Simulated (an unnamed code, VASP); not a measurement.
## Two plane-wave programs on Al3Cu

Contents of INCAR:

```
ALGO     = Fast           # electronic algorithm
EDIFF    = 1E-6           # SCF threshold, eV
ENCUT    = 520            # plane-wave cutoff, eV
ISIF     = 2              # what is computed and relaxed
ISMEAR   = 0              # smearing method
LASPH    = True           # aspherical terms in the spheres
LCHARG   = False          # write CHGCAR
LREAL    = False          # projectors in reciprocal space
LWAVE    = False          # write WAVECAR
NBANDS   = 18             # bands
NELM     = 80             # most SCF steps
PREC     = Accurate       # precision mode
SIGMA    = 0.15           # smearing width, eV
```

The input KPOINTS:

```
k-points
0
Gamma
  10 10 10
```

File POSCAR:

```
Al3Cu
1.0
    3.5274077891      0.0000000000      0.0000000000
    0.0000000000      4.0925331723      0.0000000000
    0.0000000000      0.0000000000      3.9446985308
Al Cu
3 1
Direct
    0.0000000000      0.5000000000      0.5000000000
    0.5000000000      0.0000000000      0.5000000000
    0.5000000000      0.5000000000      0.0000000000
    0.0000000000      0.0000000000      0.0000000000
```

Input for the unnamed code:

```yaml
crystal:
  lattice:
    - [3.5274077891, 0.0, 0.0]
    - [0.0, 4.0925331723, 0.0]
    - [0.0, 0.0, 3.9446985308]
  atoms:
    - { symbol: Al, position: [0.0, 0.5, 0.5] }
    - { symbol: Al, position: [0.5, 0.0, 0.5] }
    - { symbol: Al, position: [0.5, 0.5, 0.0] }
    - { symbol: Cu, position: [0.0, 0.0, 0.0] }
basis:
  ecutwfc: 520.0
kpoints:
  mp_grid: { grid: [10, 10, 10] }
hamiltonian:
  xc: lda
  pseudopotentials: { kind: paw, paw: { folder: soft_1 } }
scf:
  occupations: { method: gaussian, width: 0.15 }
output:
  forces: true
  stress: true
  eigenvalues: true
```

Change from the starting cell: strain +e along x and -e along y -0.0733, strain +e along z and -e/2 along x and y +0.0233.

Alike in both runs: task single point; functional LDA; k mesh 10 × 10 × 10; occupations gaussian, width 0.15 eV; no spin polarisation.

```csv
,VASP,unnamed code
version,VASP 6.6.1,unnamed code
potentials or method,"VASP PAW LDA potentials, release 64 (Al, Cu), cutoff 520 eV","scalar-relativistic, plane waves, PAW"
valence electrons in the cell,20,28
```

```csv
,VASP,unnamed code,unnamed code less VASP
gap on the k mesh at the Fermi level (eV),none,none,-
pressure (GPa),1.6,1.2,-0.42
"traceless stress, the component that is largest in VASP (GPa)",6.68,6.66,-0.014
```

LDA's correlation is that of Perdew and Zunger in VASP and of Perdew and Wang (1992) in the unnamed code. A gap of «none» marks a metal or a gap that the smearing closes. VASP's potentials hold 20 valence electrons a cell and the unnamed code's 28, so a difference there can come from the potentials and not from the codes.

How long it took:

|  | unnamed code | VASP |
| --- | --- | --- |
| wall time | 19 s | not given |
| run on | 2 threads | 1 core |
| processor | Arm Neoverse N1 | Intel Xeon 6975P-C |
| launch command | `dft run input.yaml --threads 2 --pin off --max-ram 4096MiB --backend cpu --events-out ev --progress --plain --runs-dir out` | `mpirun -np 1 vasp_std > vasp.out` |

Each run was timed once on a shared host, so it is rough. A run may also have computed things that aren't shown. The unnamed code was a development build. These times show the scale of the cost.
